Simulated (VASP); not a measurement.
# CuO (Cccm) in VASP: further runs, part 2 of 2

VASP 6.6.1.

### 3 Single point, PBEsol (biaxial strain in the a-b plane: -6.0 %)

Contents of INCAR:

```
PREC = Accurate
ENCUT = 520
EDIFF = 1E-6
ISMEAR = 0
SIGMA = 0.1
LREAL = F
LASPH = T
NELM = 60
ALGO = Normal
ISIF = 2
LWAVE = F
LCHARG = F
GGA = PS
NBANDS = 44
```

Contents of KPOINTS:

```
Automatic mesh
0
Gamma
  10 10 8
```

Contents of POSCAR:

```
CuO
1.0
    3.8399622267      0.0000000000      0.0000000000
    0.0000000000      3.8546733474      0.0000000000
    0.0000000000      0.0000000000      5.2755863542
Cu O
4 4
Direct
    0.2500000000      0.2500000000      0.5000000000
    0.2500000000      0.7500000000      0.0000000000
    0.7500000000      0.7500000000      0.5000000000
    0.7500000000      0.2500000000      0.0000000000
    0.5000000000      0.0000000000      0.7500000000
    0.5000000000      0.0000000000      0.2500000000
    0.0000000000      0.5000000000      0.7500000000
    0.0000000000      0.5000000000      0.2500000000
```

Potentials or basis: VASP PAW PBE potentials, release 64 (Cu, O).

The run is started by

```bash
$ cat potpaw_PBE.64/Cu/POTCAR potpaw_PBE.64/O/POTCAR > POTCAR
$ mpirun -np 1 vasp_std > vasp.out
```

OUTCAR:

```text
PREC = Accurate
   ENCUT = 520
   EDIFF = 1E-6
   ISMEAR = 0
   LREAL = F
   LASPH = T
   NELM = 60
   ISIF = 2
   GGA = PS

 ion  position               nearest neighbor table
   1  0.250  0.250  0.500-   5 1.89   6 1.89   7 1.89   8 1.89   3 2.72   3 2.72   3 2.72   3 2.72

   2  0.250  0.750  0.000-   5 1.89   6 1.89   7 1.89   8 1.89   4 2.72   4 2.72   4 2.72   4 2.72

   3  0.750  0.750  0.500-   5 1.89   6 1.89   7 1.89   8 1.89   1 2.72   1 2.72   1 2.72   1 2.72

   4  0.750  0.250  0.000-   5 1.89   6 1.89   7 1.89   8 1.89   2 2.72   2 2.72   2 2.72   2 2.72

   5  0.500  0.000  0.750-   1 1.89   2 1.89   3 1.89   4 1.89
   6  0.500  0.000  0.250-   1 1.89   2 1.89   3 1.89   4 1.89
   7  0.000  0.500  0.750-   1 1.89   2 1.89   3 1.89   4 1.89
   8  0.000  0.500  0.250-   1 1.89   2 1.89   3 1.89   4 1.89

  LATTYP: Found a simple orthorhombic cell.
 ALAT       =     3.8399622267
 B/A-ratio  =     1.0038310587
 C/A-ratio  =     1.3738641275

  Lattice vectors:

 A1 = (   3.8399622267,   0.0000000000,   0.0000000000)
 A2 = (   0.0000000000,   3.8546733474,   0.0000000000)
 A3 = (   0.0000000000,   0.0000000000,   5.2755863542)

Analysis of symmetry for initial positions (statically):
=====================================================================
 Subroutine PRICEL returns following result:

  LATTYP: Found a base centered orthorhombic cell.
 ALAT       =     3.8399622267
 B/A-ratio  =     1.0038310587
 C/A-ratio  =     1.3738641275

  Lattice vectors:

 A1 = (   1.9199811133,  -1.9273366737,   0.0000000000)
 A2 = (   1.9199811133,   1.9273366737,   0.0000000000)
 A3 = (   0.0000000000,   0.0000000000,   5.2755863542)

   2 primitive cells build up your supercell.

 Routine SETGRP: Setting up the symmetry group for a
[... 159 lines left out ...]
  volume/ion in A,a.u.               =       9.76        65.87
  Fermi-wavevector in a.u.,A,eV,Ry     =   1.563325  2.954257 33.252452  2.443986
  Thomas-Fermi vector in A             =   2.666113
   LORBIT       =      0    0 simple, 1 ext, 2 COOP (PROOUT), +10 PAW based schemes
   GGA     = PS    functional components
   LHFCALC =     F    Hartree Fock is set to
   AEXX    =    0.0000 exact exchange contribution
   IVDW    =     0    specifies the selected vdW correction
   LEPSILON=     F    determine dielectric tensor
   LRPA    =     F    only Hartree local field effects (RPA)
 non-spin polarized calculation
 Gauss-broadening in eV      SIGMA  =   0.10
  energy-cutoff  :      520.00
  volume of cell :       78.09
 maximum number of plane-waves:      2124
 NGX is ok and might be reduce to    30

 number of electron      67.9999977 magnetization

 Free energy of the ion-electron system (eV)
  ---------------------------------------------------
  ext. energy  EPLUGINS =         0.00000000
  ---------------------------------------------------
  free energy    TOTEN  =       -42.52103782 eV

  energy without entropy =      -42.49863364  energy(sigma->0) =      -42.50983573

 E-fermi :   6.2850     XC(G=0): -12.3489

 val. band max:        6.2834222636   @ k =   0.3000   0.3000   0.5000
 cond. band min:       6.2880063707   @ k =   0.4000   0.4000   0.3750
 fundamental gap:      0.0045841070
 Fermi energy:         6.2850179385

 k-point     1 :       0.0000    0.0000    0.0000
  band No.  band energies     occupation
      1     -14.3346      2.00000
      2     -13.0165      2.00000
      3     -12.6073      2.00000
      4     -12.3944      2.00000
      5      -2.9930      2.00000
      6      -1.1704      2.00000
[... 1117 lines left out ...]
     43      17.2328      0.00000
     44      17.2328      0.00000

 [... further k-points ...]

------------------------ aborting loop because EDIFF is reached ----------------------------------------

  FORCE on cell =-STRESS in cart. coord.  units (eV):
  Direction    XX          YY          ZZ          XY          YZ          ZX
  --------------------------------------------------------------------------------------
  -------------------------------------------------------------------------------------
  Total        7.9681888      7.9987666      3.8507520      0.0000000      0.0000000      0.0000000
  in kB      163.4876425    164.1150222     79.0079629      0.0000000      0.0000000      0.0000000
  external PRESSURE =     135.5368759 kB  Pullay stress =       0.0000000 kB

 VOLUME and BASIS-vectors are now :
 -----------------------------------------------------------------------------
  energy-cutoff  :      520.00
  volume of cell :       78.09
      direct lattice vectors                 reciprocal lattice vectors
     3.839962227  0.000000000  0.000000000     0.260419228  0.000000000  0.000000000
     0.000000000  3.854673347  0.000000000     0.000000000  0.259425355  0.000000000
     0.000000000  0.000000000  5.275586354     0.000000000  0.000000000  0.189552390

 POSITION                                       TOTAL-FORCE (eV/Angst)
 -----------------------------------------------------------------------------------
      0.95999      0.96367      2.63779         0.000000      0.000000     -0.000000
      0.95999      2.89101      0.00000         0.000000      0.000000      0.000000
      2.87997      2.89101      2.63779         0.000000      0.000000     -0.000000
      2.87997      0.96367      0.00000         0.000000      0.000000     -0.000000
      1.91998      0.00000      3.95669        -0.000000     -0.000000     -0.000000
      1.91998      0.00000      1.31890        -0.000000     -0.000000      0.000000
      0.00000      1.92734      3.95669         0.000000     -0.000000     -0.000000
      0.00000      1.92734      1.31890        -0.000000     -0.000000      0.000000
 -----------------------------------------------------------------------------------
    total drift:                                0.000000      0.000000     -0.000000

  FREE ENERGIE OF THE ION-ELECTRON SYSTEM (eV)
  ---------------------------------------------------
  free  energy   TOTEN  =       -42.5210378222 eV

  energy  without entropy=      -42.4986336375  energy(sigma->0) =      -42.50983573
```

Wall time 5.3 min (1 thread of AMD EPYC 9R45 (Zen 5), shared host); peak memory 0.48 GiB.

What came out:

```yaml
Free_energy: -42.5210 eV
Pressure: 13.6 GPa
Band_gap_on_the_k_mesh: zero (bands 34 and 35 overlap by 1.17 eV)
```

Levels at points of the mesh, in eV from the Fermi level:
```tsv
k point	band 31	band 32	band 33	band 34	band 35	band 36	band 37	band 38
(0.00, 0.00, 0.00)	-1.72	-1.15	-1.14	0.65	0.66	1.39	1.70	2.14
(0.50, 0.00, 0.00)	-1.68	-1.68	-0.66	-0.66	0.59	0.59	4.33	4.33
(0.00, 0.50, 0.00)	-1.68	-1.68	-0.66	-0.66	0.58	0.58	4.32	4.32
(0.50, 0.50, 0.00)	-1.57	-1.57	0.25	0.25	0.40	0.40	2.84	2.84
(0.00, 0.00, 0.50)	-1.40	-1.40	-0.37	-0.37	0.03	0.03	3.87	3.87
(0.50, 0.00, 0.50)	-1.96	-1.96	-0.51	-0.51	-0.51	-0.51	5.17	5.17
(0.00, 0.50, 0.50)	-1.97	-1.97	-0.51	-0.51	-0.51	-0.51	5.16	5.16
(0.50, 0.50, 0.50)	-1.96	-1.96	0.01	0.01	0.68	0.68	3.87	3.87
```

Caveat: the cell differs from its parent crystal (biaxial strain in the a-b plane: -6.0 %); the stress differs along the axes, from 8 to 16 GPa; the PAW data sets were made with another functional, which shifts forces and pressure a little; semilocal functionals often make such compounds metallic where correlation or magnetic order opens a gap, which also shifts bond lengths.

### 4 Single point, PBEsol (biaxial strain in the a-b plane: -6.0 %, then relaxed in part)

Contents of INCAR:

```
SYSTEM = CuO
PREC     = Accurate       ! precision mode
ENCUT    = 520            ! plane-wave cutoff, eV
EDIFF    = 1E-7           ! SCF threshold, eV
ISMEAR   = 0              ! smearing method
SIGMA    = 0.1            ! smearing width, eV
LREAL    = .FALSE.        ! projectors in reciprocal space
LASPH    = .TRUE.         ! aspherical terms in the spheres
NELM     = 100            ! most SCF steps
ALGO     = Normal         ! electronic algorithm
ISIF     = 2              ! what is computed and relaxed
LWAVE    = .FALSE.        ! write WAVECAR
LCHARG   = .FALSE.        ! write CHGCAR
GGA      = PS             ! functional
NBANDS   = 44             ! bands
```

Contents of KPOINTS:

```
Automatic mesh
0
G
  10 10 8
  0 0 0
```

Edit POSCAR of step 3 so:

```diff
@@ -4,3 +4,3 @@
     0.0000000000      3.8546733474      0.0000000000
-    0.0000000000      0.0000000000      5.2755863542
+    0.0000000000      0.0000000000      5.3477848928
 Cu O
```

The run is started by

```bash
$ cat potpaw_PBE.64/Cu/POTCAR potpaw_PBE.64/O/POTCAR > POTCAR
$ mpirun -np 1 vasp_std > vasp.out
```

It took 6.8 min on 1 thread of AMD EPYC 9R45 (Zen 5), shared host; peak memory 0.48 GiB.

Results (log left out):

```
Free energy            : -42.5531 eV
Pressure               : 9.4 GPa
Band gap on the k mesh : zero (bands 34 and 35 overlap by 1.14 eV)
```

Stress tensor (GPa, compression positive):
```
13.48  0.00  0.00
 0.00 13.53  0.00
 0.00  0.00  1.34
```

Levels at points of the mesh, in eV from the Fermi level:
```tsv
k point	band 31	band 32	band 33	band 34	band 35	band 36	band 37	band 38
(0.00, 0.00, 0.00)	-1.71	-1.09	-1.09	0.64	0.65	1.38	1.65	2.30
(0.50, 0.00, 0.00)	-1.62	-1.62	-0.66	-0.66	0.58	0.58	4.32	4.32
(0.00, 0.50, 0.00)	-1.61	-1.61	-0.66	-0.66	0.57	0.57	4.30	4.30
(0.50, 0.50, 0.00)	-1.50	-1.50	0.24	0.24	0.40	0.40	2.82	2.82
(0.00, 0.00, 0.50)	-1.33	-1.33	-0.35	-0.35	0.04	0.04	3.83	3.83
(0.50, 0.00, 0.50)	-1.90	-1.90	-0.50	-0.50	-0.50	-0.50	5.15	5.15
(0.00, 0.50, 0.50)	-1.90	-1.90	-0.50	-0.50	-0.50	-0.50	5.15	5.15
(0.50, 0.50, 0.50)	-1.91	-1.91	0.01	0.01	0.67	0.67	3.85	3.85
```

Caveat: the cell differs from its parent crystal (biaxial strain in the a-b plane: -6.0 %, then relaxed in part); the stress differs along the axes, from 1 to 14 GPa; the PAW data sets were made with another functional, which shifts forces and pressure a little; semilocal functionals often make such compounds metallic where correlation or magnetic order opens a gap, which also shifts bond lengths.

### 5 Overview

| potentials or basis | cell | k mesh | cutoff (eV) | gap on the mesh (eV) | pressure (GPa) |
| --- | --- | --- | --- | --- | --- |
| VASP PAW PBE potentials, release 64 (Cu_sv_GW, O) | a = 2.808, b = 2.808, c = 5.086 Å, angles 90.0, 90.0, 90.2°, 4 atoms, atomic positions A | 14 × 14 × 8 | 820 | none | 10.0 |
| VASP PAW PBE potentials, release 64 (Cu, O) | a = 3.840, b = 3.855, c = 5.276 Å, 8 atoms, atomic positions B | 10 × 10 × 8 | 520 | none | 13.6 |
| VASP PAW PBE potentials, release 64 (Cu, O) | a = 3.840, b = 3.855, c = 5.348 Å, 8 atoms, atomic positions B | 10 × 10 × 8 | 520 | none | 9.4 |

Alike in all rows: task single point; level PBEsol; no spin polarisation; smearing gaussian 0.1 eV.

Caveats: the PAW data sets were made with another functional, which shifts forces and pressure a little; semilocal functionals often make such compounds metallic where correlation or magnetic order opens a gap, which also shifts bond lengths; the cell stands under pressure (at least some runs); the stress differs along the axes, from 8 to 16 GPa (at least some runs); the stress differs along the axes, from 1 to 14 GPa (at least some runs).

Absolute energies hang on the potentials; compare differences alone.
